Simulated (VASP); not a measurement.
Wanted: the native input for a VASP 6.6.1 run.

```
Task                   : single point
Functional             : PBEsol
Potentials or basis    : VASP PAW PBE potentials, release 64 (K_sv, Pt, H)
Cutoff                 : 520 eV
k mesh                 : 2 × 2 × 2
Occupations            : fermi-dirac, width 0.1 eV
Spin                   : no spin polarisation
Dipole correction      : no
Further INCAR settings : ALGO = Normal; EDIFF = 1e-06; NBANDS = 68
```

The structure of K8HPt4 (a cell with a defect) lies in POSCAR:

```
K8HPt4
1.0
    7.5629260000      0.0000000000      0.0000000000
    0.0000000000      7.5629260000      0.0000000000
    0.0000000000      0.0000000000      7.5629260000
K Pt H
8 4 1
Direct
    0.7455232668      0.7566306033      0.7457210113
    0.2523394343      0.2665021530      0.2525428492
    0.2523604985      0.2665064584      0.7470588059
    0.7455133881      0.7566299962      0.2539252794
    0.2537409572      0.7566173113      0.2539392751
    0.7468032574      0.2665060532      0.7470117456
    0.7468267863      0.2665078855      0.2525875229
    0.2537351611      0.7566250457      0.7457030416
   -0.0003873061      0.0173755275     -0.0001862332
    0.4996162455      0.5133126152     -0.0001895762
    0.4995999939      0.0115220593      0.4998098098
   -0.0003941173      0.5133097364      0.4998175172
   -0.0005167657      0.2293830549     -0.0002480487
```

The input as run:

INCAR

```
SYSTEM = K8HPt4
  PREC = Accurate
  ENCUT = 520
  EDIFF = 1E-6
  ISMEAR = -1
  SIGMA = 0.1
  LREAL = .False.
  LASPH = .True.
  NELM = 80
  ALGO = Normal
  ISIF = 2
  LWAVE = .False.
  LCHARG = .False.
  GGA = PS
  NBANDS = 68
```

KPOINTS

```
regular mesh
0
Gamma
  2 2 2
  0 0 0
```

Potentials or basis: VASP PAW PBE potentials, release 64 (K_sv, Pt, H).

Command:

```console
$ cat potpaw_PBE.64/K_sv/POTCAR potpaw_PBE.64/Pt/POTCAR potpaw_PBE.64/H/POTCAR > POTCAR
$ mpirun -np 1 vasp_std > vasp.out
```

It gave:

- Pressure: -0.1 GPa
- Largest force: 0.065 eV/Å
- Band gap on the k mesh: zero (an odd number of electrons rules out a gap without spin polarisation)

Caveat: the k points lie up to 0.42 Å⁻¹ apart, too coarse for converged energies and pressures of a metal; the PAW data sets were made with another functional, which shifts forces and pressure a little; spin-orbit coupling is left out, which moves the levels of the heavy elements.

Run time: 6.3 min on 1 thread of Oxide Virtual Turin-like Processor (shared host), peak memory 0.51 GiB.
